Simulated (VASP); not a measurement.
# Sb (Pm-3m) in VASP: further runs, part 3 of 3

VASP 6.6.1.

## 5. Electric field gradients, PBE

This run uses another cell than the first one, of 30.00 Å³/atom, 1.063 times its volume.

Contents of INCAR:

```
SYSTEM = Sb
ALGO = Normal ; EDIFF = 1E-8
ENCUT = 520 ; GGA = PE
ISIF = 2 ; ISMEAR = -1
LASPH = .TRUE. ; LCHARG = .FALSE.
LEFG = .TRUE. ; LREAL = .FALSE.
LWAVE = .FALSE. ; NBANDS = 8
NELM = 60 ; PREC = Accurate
SIGMA = 0.05
```

Contents of KPOINTS:

```
k-points
0
G
  13 13 13
  0 0 0
```

Contents of POSCAR:

```
Sb
1.0
    3.1071589737      0.0000000000      0.0000000000
    0.0000000000      3.1071589737      0.0000000000
    0.0000000000      0.0000000000      3.1071589737
Sb
1
Direct
    0.0000000000      0.0000000000      0.0000000000
```

Potentials or basis: VASP PAW PBE potentials, release 64 (Sb).

Command:

```sh
$ cat potpaw_PBE.64/Sb/POTCAR > POTCAR
$ mpirun -np 1 vasp_std > vasp.out
```

OUTCAR:

```text
SYSTEM = Sb
   EDIFF = 1E-8
   ENCUT = 520
   GGA = PE
   ISIF = 2
   ISMEAR = -1
   LASPH = .TRUE.
   LREAL = .FALSE.
   NELM = 60
   PREC = Accurate

 ion  position               nearest neighbor table
   1  0.000  0.000  0.000-

  LATTYP: Found a simple cubic cell.
 ALAT       =     3.1071589737

  Lattice vectors:

 A1 = (   3.1071589737,   0.0000000000,   0.0000000000)
 A2 = (   0.0000000000,   3.1071589737,   0.0000000000)
 A3 = (   0.0000000000,   0.0000000000,   3.1071589737)

Analysis of symmetry for initial positions (statically):
=====================================================================
 Subroutine PRICEL returns:
 Original cell was already a primitive cell.

 Routine SETGRP: Setting up the symmetry group for a
 simple cubic supercell.

 Subroutine GETGRP returns: Found 48 space group operations
 (whereof 48 operations were pure point group operations)
 out of a pool of 48 trial point group operations.

[... 442 lines left out ...]

 VOLUME and BASIS-vectors are now :
 -----------------------------------------------------------------------------
  energy-cutoff  :      520.00
  volume of cell :       30.00
      direct lattice vectors                 reciprocal lattice vectors
     3.107158974  0.000000000  0.000000000     0.321837411  0.000000000  0.000000000
     0.000000000  3.107158974  0.000000000     0.000000000  0.321837411  0.000000000
     0.000000000  0.000000000  3.107158974     0.000000000  0.000000000  0.321837411

 POSITION                                       TOTAL-FORCE (eV/Angst)
 -----------------------------------------------------------------------------------
      0.00000      0.00000      0.00000         0.000000      0.000000      0.000000
 -----------------------------------------------------------------------------------
    total drift:                               -0.000000      0.000000      0.000000

  FREE ENERGIE OF THE ION-ELECTRON SYSTEM (eV)
  ---------------------------------------------------
  free  energy   TOTEN  =        -4.1066408040 eV

  energy  without entropy=       -4.1039603871  energy(sigma->0) =       -4.10530060

 Electric field gradients (V/A^2)
---------------------------------------------------------------------
 ion       V_xx      V_yy      V_zz      V_xy      V_xz      V_yz
---------------------------------------------------------------------
   1       0.000     0.000     0.000     0.000     0.000     0.000
---------------------------------------------------------------------

 Electric field gradients after diagonalization (V/A^2)
 (convention: |V_zz| > |V_xx| > |V_yy|)
----------------------------------------------------------------------
 ion       V_xx      V_yy      V_zz     asymmetry (V_yy - V_xx)/ V_zz
----------------------------------------------------------------------
   1       0.000     0.000     0.000      -0.795
----------------------------------------------------------------------

           NMR quadrupolar parameters

 Cq : quadrupolar parameter    Cq=e*Q*V_zz/h
 eta: asymmetry parameters     (V_yy - V_xx)/ V_zz
 Q  : nuclear electric quadrupole moment in mb (millibarn)
----------------------------------------------------------------------
 ion       Cq(MHz)       eta       Q (mb)
----------------------------------------------------------------------
   1       0.000      -0.795       1.000
----------------------------------------------------------------------
```

OSZICAR:

```text
N       E                     dE             d eps       ncg     rms          rms(c)
DAV:   1     0.548728114566E+01    0.54873E+01   -0.16605E+03  1360   0.410E+02
DAV:   2    -0.398178228476E+01   -0.94691E+01   -0.89560E+01  1904   0.520E+01
DAV:   3    -0.410163599987E+01   -0.11985E+00   -0.11983E+00  1616   0.660E+00
DAV:   4    -0.410214041282E+01   -0.50441E-03   -0.50441E-03  2088   0.527E-01
DAV:   5    -0.410214193727E+01   -0.15244E-05   -0.15238E-05  1680   0.187E-02    0.192E+00
DAV:   6    -0.410478793482E+01   -0.26460E-02   -0.75980E-04  1928   0.191E-01    0.114E+00
DAV:   7    -0.410658590355E+01   -0.17980E-02   -0.18889E-03  1488   0.294E-01    0.775E-02
DAV:   8    -0.410663704669E+01   -0.51143E-04   -0.67774E-05  1880   0.571E-02    0.576E-03
DAV:   9    -0.410664011351E+01   -0.30668E-05   -0.25685E-06  1816   0.102E-02    0.200E-03
DAV:  10    -0.410664087917E+01   -0.76566E-06   -0.70419E-07  1664   0.469E-03    0.107E-03
DAV:  11    -0.410664074791E+01    0.13127E-06   -0.70526E-09  1792   0.565E-04    0.361E-04
DAV:  12    -0.410664080552E+01   -0.57618E-07   -0.17469E-09  1576   0.265E-04    0.939E-06
DAV:  13    -0.410664080396E+01    0.15636E-08   -0.12298E-11   864   0.255E-05
   1 F= -.41066408E+01 E0= -.41053006E+01  d E =-.268042E-02
```

stdout:

```text
POSCAR found type information on POSCAR Sb
 POSCAR found :  1 types and       1 ions
 scaLAPACK will be used
 LDA part: xc-table for (Slater+PW92), standard interpolation
 POSCAR, INCAR and KPOINTS ok, starting setup
 FFT: planning ... GRIDC
 FFT: planning ... GRID_SOFT
 FFT: planning ... GRID
 WAVECAR not read
 entering main loop
ion   1
```

Wall time 4.8 s (1 thread of Intel Xeon 6975P-C (Granite Rapids), shared host); peak memory 0.14 GiB.

Results:

```yaml
Free_energy: -4.1066 eV
Pressure: 0.0 GPa
```

Levels at points of the mesh, in eV from the Fermi level:
```csv
k point,band 1,band 2,band 3,band 4,band 5
"(0.00, 0.00, 0.00)",-12.41,3.19,3.19,3.19,6.85
```

Caveat: without QUAD_EFG the Cq values of the log hold for a quadrupole moment of 1 mb, not for the nuclei; spin-orbit coupling is left out, which moves the levels of the heavy elements.

## 6. Overview

| cell | gap on the mesh (eV) | pressure (GPa) |
| --- | --- | --- |
| a = 3.044 Å, 1 atom | none | 4.0 |
| a = 3.076 Å, 1 atom | none | 1.8 |
| a = 3.107 Å, 1 atom | none | 0.0 |

Alike in all rows: task electric field gradients; level PBE; potentials or basis VASP PAW PBE potentials, release 64 (Sb); no spin polarisation; k mesh 13 × 13 × 13; cutoff (eV) 520; smearing fermi-dirac 0.05 eV.

Caveats: spin-orbit coupling is left out, which moves the levels of the heavy elements.

Total energies depend on the potentials used, so only differences within one code and one set of settings carry meaning.
